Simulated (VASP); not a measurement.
Input of a VASP 6.6.1 run:

File INCAR:

```
PREC = Accurate
ENCUT = 520
EDIFF = 1E-6
ISMEAR = 0
SIGMA = 0.1
LREAL = F
LASPH = T
NELM = 200
ALGO = Normal
ISIF = 2
LWAVE = F
LCHARG = F
ISPIN = 2
MAGMOM = 2
LORBIT = 11
LDIPOL = T
IDIPOL = 3
DIPOL = 0.5 0.5 0.653
GGA = PE
NBANDS = 12
GGA_COMPAT = F
NELMDL = -8
```

KPOINTS

```
Automatic mesh
0
Gamma
  6 6 1
```

Contents of POSCAR:

```
C
1.0
    4.1143000000      0.0000000000      0.0000000000
    0.0000000000      4.1143000000      0.0000000000
    0.0000000000      0.0000000000     29.4768158742
C
1
Direct
    0.0000000000      0.0000000000      0.6529734517
```

Potentials or basis: VASP PAW PBE potentials, release 64 (C).

The run is started by

```bash
$ cat potpaw_PBE.64/C/POTCAR > POTCAR
$ mpirun -np 1 vasp_std > vasp.out
```

Estimate the net moment.

2.00 μB per cell.

Estimate the band gap on the k mesh.

zero (filled and empty bands overlap).

The PBE single point behind this took 3.3 min of wall time on one MPI rank of Intel Xeon (Emerald Rapids). The host was shared, so the time is rough.
